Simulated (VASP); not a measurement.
# Be4Ni (P4/nmm) in VASP: further runs

Runs on Be4Ni. Level: PBE+U. Tasks: single point, relaxation of cell and atoms.

All numbers are computed with VASP 6.6.1; they aren't measurements. Logs are shortened: lines on timing, memory, paths and dates and some standing lists are left out, and cuts for length are marked.

## 1. The cell of the first run

Symmetry: P4/nmm, No. 129, tetragonal system. Conventional cell: a = 3.233 Å, b = 3.233 Å, c = 7.952 Å, α = 90.00°, β = 90.00°, γ = 90.00°. Within 2.8 Å of Be (site symmetry -4m2) lie 4 Ni at 2.12 Å and 6 Be at 2.29 to 2.65 Å. Within 2.7 Å of Be (site symmetry 4mm) lie 12 Be at 2.05 to 2.29 Å and 1 Ni at 2.54 Å. Within 2.7 Å of Be (site symmetry 2mm) lie 10 Be at 2.05 to 2.65 Å and 2 Ni at 2.06 Å. Within 2.7 Å of Ni (site symmetry 4mm) lie 9 Be at 2.06 to 2.54 Å.

## 2. Single point, PBE+U, collinear spin, ferromagnetic start

File INCAR:

```
PREC = Accurate
ENCUT = 520
EDIFF = 1E-6
ISMEAR = -1
SIGMA = 0.1121
LREAL = False
LASPH = True
NELM = 150
ALGO = Normal
ISIF = 2
LWAVE = False
LCHARG = False
ISPIN = 2
MAGMOM = 0 0 0 0 0 0 0 0 2 2
LORBIT = 11
LMAXMIX = 4
LDAU = True
LDAUTYPE = 2
LDAUL = -1 2
LDAUU = 0 5.17
LDAUJ = 0 0
LDAUPRINT = 1
GGA = PE
NBANDS = 33
```

File KPOINTS:

```
Automatic mesh
0
Gamma
  6 6 3
```

File POSCAR:

```
Be4Ni
1.0
    3.2330331823      0.0000000000      0.0000000000
    0.0000000000      3.2330331823      0.0000000000
    0.0000000000      0.0000000000      7.9520277990
Be Ni
8 2
Direct
    0.0000000000      0.0000000000      0.0000000000
    0.5000000000      0.5000000000      0.0000000000
    0.0000000000      0.5000000000      0.4916204007
    0.5000000000      0.0000000000      0.5083795993
    0.0000000000      0.0000000000      0.3332739660
    0.5000000000      0.5000000000      0.3332739660
    0.5000000000      0.5000000000      0.6667260340
    0.0000000000      0.0000000000      0.6667260340
    0.0000000000      0.5000000000      0.1718337525
    0.5000000000      0.0000000000      0.8281662475
```

Potentials or basis: VASP PAW PBE potentials, release 64 (Be, Ni).

Run with:

```bash
$ cat potpaw_PBE.64/Be/POTCAR potpaw_PBE.64/Ni/POTCAR > POTCAR
$ mpirun -np 1 vasp_std > vasp.out
```

OUTCAR:

```text
PREC = Accurate
   ENCUT = 520
   EDIFF = 1E-6
   ISMEAR = -1
   LREAL = False
   LASPH = True
   NELM = 150
   ISIF = 2
   ISPIN = 2
   LORBIT = 11
   GGA = PE

 ion  position               nearest neighbor table
   1  0.000  0.000  0.000-   9 2.12  10 2.12   9 2.12  10 2.12   2 2.29   2 2.29   2 2.29   2 2.29

   2  0.500  0.500  0.000-   9 2.12  10 2.12  10 2.12   9 2.12   1 2.29   1 2.29   1 2.29   1 2.29

   3  0.000  0.500  0.492-   5 2.05   6 2.05   5 2.05   6 2.05   7 2.13   8 2.13   8 2.13   7 2.13
                             4 2.29   4 2.29   4 2.29   4 2.29   9 2.54
   4  0.500  0.000  0.508-   7 2.05   8 2.05   7 2.05   8 2.05   6 2.13   5 2.13   5 2.13   6 2.13
                             3 2.29   3 2.29   3 2.29   3 2.29  10 2.54
   5  0.000  0.000  0.333-   3 2.05   3 2.05   9 2.06   9 2.06   4 2.13   4 2.13   6 2.29   6 2.29
                             6 2.29   6 2.29
   6  0.500  0.500  0.333-   3 2.05   3 2.05   9 2.06   9 2.06   4 2.13   4 2.13   5 2.29   5 2.29
                             5 2.29   5 2.29
   7  0.500  0.500  0.667-   4 2.05   4 2.05  10 2.06  10 2.06   3 2.13   3 2.13   8 2.29   8 2.29
                             8 2.29   8 2.29
   8  0.000  0.000  0.667-   4 2.05   4 2.05  10 2.06  10 2.06   3 2.13   3 2.13   7 2.29   7 2.29
                             7 2.29   7 2.29
   9  0.000  0.500  0.172-   5 2.06   6 2.06   5 2.06   6 2.06   1 2.12   1 2.12   2 2.12   2 2.12
                             3 2.54
  10  0.500  0.000  0.828-   7 2.06   8 2.06   7 2.06   8 2.06   2 2.12   1 2.12   1 2.12   2 2.12
                             4 2.54

  LATTYP: Found a simple tetragonal cell.
 ALAT       =     3.2330331823
 C/A-ratio  =     2.4596183678

  Lattice vectors:

 A1 = (   3.2330331823,   0.0000000000,   0.0000000000)
 A2 = (   0.0000000000,   3.2330331823,   0.0000000000)
 A3 = (   0.0000000000,   0.0000000000,   7.9520277990)

Analysis of symmetry for initial positions (statically):
=====================================================================
 Subroutine PRICEL returns:
 Original cell was already a primitive cell.

 Routine SETGRP: Setting up the symmetry group for a
 simple tetragonal supercell.

 Subroutine GETGRP returns: Found 16 space group operations
 (whereof  8 operations were pure point group operations)
 out of a pool of 16 trial point group operations.

The static configuration has the point symmetry D_2d.
 The point group associated with its full space group is D_4h.

Analysis of symmetry for dynamics (positions and initial velocities):
=====================================================================
 Subroutine PRICEL returns:
 Original cell was already a primitive cell.

 Routine SETGRP: Setting up the symmetry group for a
 simple tetragonal supercell.

 Subroutine GETGRP returns: Found 16 space group operations
 (whereof  8 operations were pure point group operations)
 out of a pool of 16 trial point group operations.

The dynamic configuration has the point symmetry D_2d.
 The point group associated with its full space group is D_4h.

Analysis of structural, dynamic, and magnetic symmetry:
=====================================================================
 Subroutine PRICEL returns:
 Original cell was already a primitive cell.

 Routine SETGRP: Setting up the symmetry group for a
 simple tetragonal supercell.

 Subroutine GETGRP returns: Found 16 space group operations
 (whereof  8 operations were pure point group operations)
 out of a pool of 16 trial point group operations.

The overall configuration has the point symmetry D_2d.
 The point group associated with its full space group is D_4h.

 Subroutine INISYM returns: Found 16 space group operations
 (whereof  8 operations are pure point group operations),
 and found     1 'primitive' translations

----------------------------------------------------------------------------------------

                                     Primitive cell

  volume of cell :      83.1186

  direct lattice vectors                    reciprocal lattice vectors
     3.233033182  0.000000000  0.000000000     0.309307064  0.000000000  0.000000000
     0.000000000  3.233033182  0.000000000     0.000000000  0.309307064  0.000000000
     0.000000000  0.000000000  7.952027799     0.000000000  0.000000000  0.125754088

[... 161 lines left out ...]
  o =  0.8771  v =  0.0000  0.0000  0.0000  0.0000  0.0000  0.0000 -0.0087 -0.0000 -1.0000 -0.0000      0.0000  0.0000  0.0000  0.0000  0.0000  0.0000  0.0000  0.0000  0.0000  0.0000
  o =  0.8771  v =  0.0000  0.0000  0.0000  0.0000  0.0000  0.0000  1.0000  0.0000 -0.0087  0.0000      0.0000  0.0000  0.0000  0.0000  0.0000  0.0000  0.0000  0.0000  0.0000  0.0000
  o =  0.8774  v =  0.0000 -0.0000 -0.0000  0.0000 -1.0000  0.0000  0.0000  0.0000  0.0000  0.0000      0.0000  0.0000  0.0000  0.0000  0.0000  0.0000  0.0000  0.0000  0.0000  0.0000
[... 35 lines left out ...]
  o =  0.8793  v =  0.0000  0.0000  0.0000  0.0000  0.0000  0.0000 -0.0000  1.0000  0.0000  0.0000      0.0000  0.0000  0.0000  0.0000  0.0000  0.0000  0.0000  0.0000  0.0000  0.0000
  o =  0.9155  v =  1.0000  0.0000  0.0000  0.0000  0.0000  0.0000  0.0000  0.0000  0.0000  0.0000      0.0000  0.0000  0.0000  0.0000  0.0000  0.0000  0.0000  0.0000  0.0000  0.0000
  o =  0.9156  v =  0.0000  0.0000  0.0000  0.0000  0.0000  1.0000  0.0000  0.0000  0.0000  0.0000      0.0000  0.0000  0.0000  0.0000  0.0000  0.0000  0.0000  0.0000  0.0000  0.0000

 number of electron      36.0000009 magnetization      -0.0001332

 Free energy of the ion-electron system (eV)
  ---------------------------------------------------
  ext. energy  EPLUGINS =         0.00000000
  ---------------------------------------------------
  free energy    TOTEN  =       -33.43386913 eV

  energy without entropy =      -33.31715622  energy(sigma->0) =      -33.37551268

 E-fermi :   6.9398     XC(G=0): -11.2248

 val. band max:        6.9285867130   @ k =   0.1667   0.1667   0.3333
 cond. band min:       6.9454448385   @ k =   0.3333   0.1667   0.0000
 fundamental gap:      0.0168581256
 Fermi energy:         6.9398013654

 spin component 1

 k-point     1 :       0.0000    0.0000    0.0000
  band No.  band energies     occupation
      1      -3.6334      1.00000
      2      -1.0236      1.00000
      3      -0.9544      1.00000
      4       2.4185      1.00000
      5       2.9476      1.00000
      6       2.9476      1.00000
[... 649 lines left out ...]
     29      16.0797      0.00000
     30      16.0797      0.00000
 Fermi energy:         6.9398013654

 spin component 2

 k-point     1 :       0.0000    0.0000    0.0000
  band No.  band energies     occupation
      1      -3.6333      1.00000
      2      -1.0234      1.00000
      3      -0.9542      1.00000
      4       2.4181      1.00000
      5       2.9473      1.00000
      6       2.9473      1.00000
[... 649 lines left out ...]
     29      16.0797      0.00000
     30      16.0797      0.00000
 [bands above 30 left out]

------------------------ aborting loop because EDIFF is reached ----------------------------------------

  FORCE on cell =-STRESS in cart. coord.  units (eV):
  Direction    XX          YY          ZZ          XY          YZ          ZX
  --------------------------------------------------------------------------------------
  -------------------------------------------------------------------------------------
  Total        8.8180020      8.8180020      8.4362482      0.0000000      0.0000000      0.0000000
  in kB      169.9740257    169.9740257    162.6154179      0.0000000      0.0000000      0.0000000
  external PRESSURE =     167.5211564 kB  Pullay stress =       0.0000000 kB

 VOLUME and BASIS-vectors are now :
 -----------------------------------------------------------------------------
  energy-cutoff  :      520.00
  volume of cell :       83.12
      direct lattice vectors                 reciprocal lattice vectors
     3.233033182  0.000000000  0.000000000     0.309307064  0.000000000  0.000000000
     0.000000000  3.233033182  0.000000000     0.000000000  0.309307064  0.000000000
     0.000000000  0.000000000  7.952027799     0.000000000  0.000000000  0.125754088

 POSITION                                       TOTAL-FORCE (eV/Angst)
 -----------------------------------------------------------------------------------
      0.00000      0.00000      0.00000         0.000000      0.000000      0.000000
      1.61652      1.61652      0.00000         0.000000     -0.000000      0.000000
      0.00000      1.61652      3.90938         0.000000      0.000000      0.005037
      1.61652      0.00000      4.04265         0.000000     -0.000000     -0.005037
      0.00000      0.00000      2.65020         0.000000      0.000000     -0.154494
      1.61652      1.61652      2.65020         0.000000     -0.000000     -0.154494
      1.61652      1.61652      5.30182         0.000000     -0.000000      0.154494
      0.00000      0.00000      5.30182         0.000000      0.000000      0.154494
      0.00000      1.61652      1.36643        -0.000000     -0.000000      0.022744
      1.61652      0.00000      6.58560         0.000000     -0.000000     -0.022744
 -----------------------------------------------------------------------------------
    total drift:                                0.000000      0.000000      0.000000

  FREE ENERGIE OF THE ION-ELECTRON SYSTEM (eV)
  ---------------------------------------------------
  free  energy   TOTEN  =       -33.4338691320 eV

  energy  without entropy=      -33.3171562241  energy(sigma->0) =      -33.37551268

 total charge

# of ion       s       p       d       tot
------------------------------------------
    1        0.484   0.646   0.000   1.130
    2        0.484   0.646   0.000   1.130
    3        0.461   0.888   0.000   1.350
    4        0.461   0.888   0.000   1.350
    5        0.466   0.779   0.000   1.244
    6        0.466   0.779   0.000   1.244
    7        0.466   0.779   0.000   1.244
    8        0.466   0.779   0.000   1.244
    9        0.627   0.574   8.813  10.014
   10        0.627   0.574   8.813  10.014
--------------------------------------------------
tot          5.007   7.332  17.626  29.965

 magnetization (x)

# of ion       s       p       d       tot
------------------------------------------
    1        0.000   0.000   0.000   0.000
    2        0.000   0.000   0.000   0.000
    3       -0.000  -0.000   0.000  -0.000
    4       -0.000  -0.000   0.000  -0.000
    5        0.000   0.000   0.000   0.000
    6        0.000   0.000   0.000   0.000
    7        0.000   0.000   0.000   0.000
    8        0.000   0.000   0.000   0.000
    9       -0.000   0.000  -0.000  -0.000
   10       -0.000   0.000  -0.000  -0.000
--------------------------------------------------
tot          0.000   0.000  -0.000  -0.000
```

Wall time 1.7 min (1 thread of Intel Xeon 8259CL, shared host); peak memory 0.25 GiB.

What came out:

| Item | Value |
| --- | --- |
| Free energy | -33.4339 eV |
| Pressure | 16.8 GPa |
| Largest force | 0.154 eV/Å |
| Band gap on the k mesh | zero (filled and empty bands overlap) |
| Net moment | 0.00 μB per cell |
| Valence electrons inside the program's atomic spheres | Be 1.13, 1.35, 1.24 (each value once); Ni 10.01 |

Forces on the atoms (eV/Å):
```
Be   0.000  0.000  0.000
Be   0.000  0.000  0.000
Be   0.000  0.000  0.005
Be   0.000  0.000 -0.005
Be   0.000  0.000 -0.154
Be   0.000  0.000 -0.154
Be   0.000  0.000  0.154
Be   0.000  0.000  0.154
Ni   0.000  0.000  0.023
Ni   0.000  0.000 -0.023
```

Levels at points of the mesh, in eV from the Fermi level:
Spin up:
| k point | band 16 | band 17 | band 18 | band 19 | band 20 | band 21 |
| --- | --- | --- | --- | --- | --- | --- |
| (0.00, 0.00, 0.00) | -1.30 | -0.99 | 2.44 | 2.44 | 2.83 | 2.83 |
| (0.50, 0.00, 0.00) | -1.94 | 0.41 | 0.41 | 1.72 | 1.72 | 1.91 |
| (0.50, 0.50, 0.00) | -1.63 | -1.36 | -1.36 | -0.82 | -0.82 | -0.65 |
Spin down:
| k point | band 14 | band 15 | band 16 | band 17 | band 18 | band 19 | band 20 | band 21 | band 22 | band 23 |
| --- | --- | --- | --- | --- | --- | --- | --- | --- | --- | --- |
| (0.00, 0.00, 0.00) | -1.60 | -1.60 | -1.30 | -0.99 | 2.44 | 2.44 | 2.83 | 2.83 | 3.22 | 5.16 |
| (0.50, 0.00, 0.00) | -2.83 | -1.94 | -1.94 | 0.41 | 0.41 | 1.72 | 1.72 | 1.91 | 1.91 | 5.11 |
| (0.50, 0.50, 0.00) | -2.27 | -1.64 | -1.64 | -1.36 | -1.36 | -0.82 | -0.82 | -0.65 | -0.65 | 4.57 |

Eigenvalues of the final occupation matrices:
| site | spin | trace | eigenvalues |
| --- | --- | --- | --- |
| site 9 d | 1 | 4.43 | 0.88 0.88 0.88 0.88 0.92 |
| site 9 d | 2 | 4.43 | 0.88 0.88 0.88 0.88 0.92 |
| site 10 d | 1 | 4.43 | 0.88 0.88 0.88 0.88 0.92 |
| site 10 d | 2 | 4.43 | 0.88 0.88 0.88 0.88 0.92 |

Caveat: the cell stands under pressure; the moments typed at the start vanished in this run; the U is typed as a test and isn't derived for this compound.

## 3. Relaxation of cell and atoms, PBE+U, collinear spin, ferromagnetic start, target pressure 20 GPa, at which the enthalpy is minimised

This run uses another cell than the first one, of 8.89 Å³/atom.

File INCAR:

```
PREC     = Accurate       # precision mode
ENCUT    = 600            # plane-wave cutoff, eV
EDIFF    = 1E-6           # SCF threshold, eV
ISMEAR   = -1             # smearing method
SIGMA    = 0.1121         # smearing width, eV
LREAL    = F              # projectors in reciprocal space
LASPH    = T              # aspherical terms in the spheres
NELM     = 150            # most SCF steps
ALGO     = Normal         # electronic algorithm
ISIF     = 3              # what is computed and relaxed
LWAVE    = F              # write WAVECAR
LCHARG   = F              # write CHGCAR
ISPIN    = 2              # spin polarisation
MAGMOM   = 0 0 0 0 0 0 0 0 2 2 # initial moments
LORBIT   = 11             # projections on sites
LMAXMIX  = 4              # l up to which the mixer works
LDAU     = T              # DFT+U
LDAUTYPE = 2            
LDAUL    = -1 2           # shell
LDAUU    = 0 5.17         # U, eV
LDAUJ    = 0 0          
LDAUPRINT= 1            
GGA      = PE             # functional
IBRION   = 2              # ionic algorithm
NSW      = 100            # ionic steps
EDIFFG   = -0.01          # ionic threshold
PSTRESS  = 200.0
```

File KPOINTS:

```
regular mesh
0
Gamma
  6 6 3
```

File POSCAR:

```
Be4Ni
1.0
    3.4888040000      0.0000000000      0.0000000000
    0.0000000000      3.4888040000      0.0000000000
    0.0000000000      0.0000000000      7.3007030000
Be Ni
8 2
Direct
    0.0000000000      0.0000000000      0.0000000000
    0.5000000000      0.5000000000      0.0000000000
    0.0000000000      0.5000000000      0.4810000000
    0.5000000000      0.0000000000      0.5190000000
    0.0000000000      0.0000000000      0.3040000000
    0.5000000000      0.5000000000      0.3040000000
    0.5000000000      0.5000000000      0.6960000000
    0.0000000000      0.0000000000      0.6960000000
    0.0000000000      0.5000000000      0.1690000000
    0.5000000000      0.0000000000      0.8310000000
```

Potentials or basis: VASP PAW PBE potentials, release 64 (Be, Ni).

Run with:

```bash
$ cat potpaw_PBE.64/Be/POTCAR potpaw_PBE.64/Ni/POTCAR > POTCAR
$ mpirun -np 1 vasp_std > vasp.out
```

Run time: 37 min. Hardware: 1 thread of Intel Xeon 8259CL, shared host; peak memory 0.3 GiB.

The run converged. Its results:

```yaml
Free_energy: -33.2845 eV
Relaxed_volume: 8.17 Å³/atom
Relaxed_cell: a = 3.221 Å, b = 3.221 Å, c = 7.875 Å, α = 90.00°, β = 90.00°, γ = 90.00°
Space_group_after_relaxing_to_0.1_Å: P4/nmm (No. 129)
Energy_change_on_relaxing_the_run_minimises_the_enthalpy: +7.8 meV/atom
Ionic_steps: 36
Pressure_after_relaxing: 20.0 GPa
Largest_force_after_relaxing: 0.006 eV/Å
Band_gap_on_the_k_mesh: zero (filled and empty bands overlap)
Net_moment: 0.00 μB per cell
Valence_electrons_inside_the_program's_atomic_spheres: Be 1.16, 1.35, 1.26 (each value once); Ni 10.07
```

Forces on the atoms (eV/Å):
```
Be   0.000  0.000  0.000
Be   0.000  0.000  0.000
Be   0.000  0.000 -0.006
Be   0.000  0.000  0.006
Be   0.000  0.000  0.003
Be   0.000  0.000  0.003
Be   0.000  0.000 -0.003
Be   0.000  0.000 -0.003
Ni   0.000  0.000  0.006
Ni   0.000  0.000 -0.006
```

The path:
| step | energy change (eV) | largest force (eV/Å) | pressure (GPa) | volume (Å³) |
| --- | --- | --- | --- | --- |
| 1 | 0.0000 | 1.1595 | 10.69 | 88.86 |
| 2 | 0.2983 | 0.9582 | 21.38 | 82.39 |
| 3 | 0.5635 | 0.8256 | 26.56 | 79.98 |
| 4 | 0.2492 | 0.7541 | 21.87 | 81.31 |
| 5 | 0.2585 | 0.7044 | 22.10 | 81.23 |
| 6 | 0.0436 | 0.2768 | 18.94 | 82.62 |
| 7 | 0.0028 | 0.1838 | 18.27 | 82.93 |
| 8 | 0.0955 | 0.0980 | 20.22 | 82.12 |
| 9 | 0.0954 | 0.0980 | 20.11 | 82.12 |
| 10 | 0.0997 | 0.0434 | 20.34 | 82.05 |
| 11 | 0.1143 | 0.1118 | 20.56 | 81.92 |
| 12 | 0.0952 | 0.1077 | 20.07 | 82.05 |
| 13 | 0.0402 | 0.0965 | 19.12 | 82.46 |
| 14 | -0.0603 | 0.1359 | 17.21 | 83.24 |
| 15 | -0.0619 | 0.1368 | 17.23 | 83.25 |
| 16 | -0.0666 | 0.1397 | 17.07 | 83.27 |
| 17 | -0.0751 | 0.1477 | 17.09 | 83.30 |
| 18 | -0.0863 | 0.1671 | 16.73 | 83.36 |
| 19 | -0.0606 | 0.1603 | 17.29 | 83.10 |
| 20 | 0.0219 | 0.1402 | 19.07 | 82.35 |
| 21 | 0.2113 | 0.2095 | 22.41 | 80.84 |
| 22 | 0.1009 | 0.1676 | 20.50 | 81.69 |
| 23 | 0.0979 | 0.1447 | 20.48 | 81.69 |
| 24 | 0.0902 | 0.0942 | 20.29 | 81.72 |
| 25 | 0.0797 | 0.0634 | 20.19 | 81.76 |
| 26 | 0.0767 | 0.1287 | 20.02 | 81.78 |
| 27 | 0.0725 | 0.0625 | 20.06 | 81.80 |
| 28 | 0.0689 | 0.0278 | 19.98 | 81.82 |
| 29 | 0.0685 | 0.0282 | 19.98 | 81.82 |
| 30 | 0.0685 | 0.0442 | 19.98 | 81.81 |
| 31 | 0.0752 | 0.1029 | 19.96 | 81.76 |
| 32 | 0.0692 | 0.0567 | 19.98 | 81.80 |
| 33 | 0.0729 | 0.0398 | 19.92 | 81.76 |
| 34 | 0.0721 | 0.0233 | 19.96 | 81.77 |
| 35 | 0.0795 | 0.0148 | 20.10 | 81.71 |
| 36 | 0.0776 | 0.0064 | 20.04 | 81.72 |

Final structure:
```
Be Ni
1.0
     3.22144    0.00000    0.00000
     0.00000    3.22144    0.00000
     0.00000    0.00000    7.87491
Be Ni
8 2
Direct
  0.00000 0.00000 0.00000
  0.50000 0.50000 0.00000
  0.00000 0.50000 0.49164
  0.50000 0.00000 0.50836
  0.00000 0.00000 0.33004
  0.50000 0.50000 0.33004
  0.50000 0.50000 0.66996
  0.00000 0.00000 0.66996
  0.00000 0.50000 0.17024
  0.50000 0.00000 0.82976
```

Levels at points of the mesh, in eV from the Fermi level:
Spin up:
| k point | band 16 | band 17 | band 18 | band 19 | band 20 | band 21 |
| --- | --- | --- | --- | --- | --- | --- |
| (0.00, 0.00, 0.00) | -1.20 | -0.98 | 2.44 | 2.44 | 2.82 | 2.82 |
| (0.50, 0.00, 0.00) | -2.05 | 0.43 | 0.43 | 1.80 | 1.80 | 1.96 |
| (0.50, 0.50, 0.00) | -1.69 | -1.43 | -1.43 | -0.85 | -0.85 | -0.71 |
Spin down:
```tsv
k point	band 14	band 15	band 16	band 17	band 18	band 19	band 20	band 21	band 22	band 23
(0.00, 0.00, 0.00)	-1.59	-1.59	-1.20	-0.98	2.44	2.44	2.82	2.82	3.31	5.34
(0.50, 0.00, 0.00)	-2.94	-2.05	-2.05	0.43	0.43	1.80	1.80	1.96	1.96	5.11
(0.50, 0.50, 0.00)	-2.40	-1.69	-1.69	-1.43	-1.43	-0.85	-0.85	-0.71	-0.71	4.52
```

Eigenvalues of the final occupation matrices:
| site | spin | trace | eigenvalues |
| --- | --- | --- | --- |
| site 9 d | 1 | 4.44 | 0.88 0.88 0.88 0.88 0.91 |
| site 9 d | 2 | 4.44 | 0.88 0.88 0.88 0.88 0.91 |
| site 10 d | 1 | 4.44 | 0.88 0.88 0.88 0.88 0.91 |
| site 10 d | 2 | 4.44 | 0.88 0.88 0.88 0.88 0.91 |

Caveat: the cell is relaxed towards a set pressure, so the run minimises the enthalpy, not the energy; the moments typed at the start vanished in this run; the U is typed as a test and isn't derived for this compound. The state reached can hang on the start; a lower one may exist.

The gap in the log of VASP goes by the Fermi energy; the results here count the filled bands.